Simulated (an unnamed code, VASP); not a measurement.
**AlHF2 in VASP and in the unnamed code**

```
Al H F
1.0
     3.00379    0.00000    0.00000
    -1.50190    2.60136    0.00000
     0.00000    0.00000    5.34912
Al H F
1 1 2
Direct
  0.00000 0.00000 0.00000
  0.00000 0.00000 0.50000
  0.33333 0.66667 0.24830
  0.66667 0.33333 0.75170
```

Change from the starting cell: species swapped into the LiHfSe2 type (P-3m1, No. 164).

Alike in both runs: task single point; functional PBE; k mesh 6 × 6 × 4; occupations gaussian, width 0.1 eV; collinear spin.

```csv
,VASP,unnamed code
version,VASP 6.6.1,unnamed code
potentials or method,"VASP PAW PBE potentials, release 64 (Al, H, F)","scalar-relativistic, plane waves, PAW"
plane-wave cutoff (eV),600,420
valence electrons in the cell,18,18
```

```csv
,VASP,unnamed code,unnamed code less VASP
gap on the k mesh at the Fermi level (eV),none,none,-
pressure (GPa),1.1,1.4,+0.25
"traceless stress, the component that is largest in VASP (GPa)",-5.84,-5.80,+0.034
rms of the force components (eV/Å),0.632,0.636,+0.0039
net moment per atom (μB),0.23,0.23,0.000
size of the moment on the site where the two differ most (μB),0.37,0.67,+0.301
```

Site moments also hang on the region over which each program counts them. Atom by atom the forces differ by 0.004 eV/Å (rms over components). A gap of «none» marks a metal or a gap that the smearing closes.

The k mesh is coarse, so the values compare programs but aren't converged.

Run times:

- unnamed code: 2.2 s of wall time on 1 thread of an Intel Xeon Platinum 8488C (Sapphire Rapids), started by `dft run input.yaml --threads 1 --pin off --max-ram 2560MiB --backend cpu --events-out ev --progress --plain --runs-dir out`.

Each time is that of a single run on a shared host, so it is rough. A run may also have computed things that aren't shown. The unnamed code was a development build. These times show the scale of the cost.
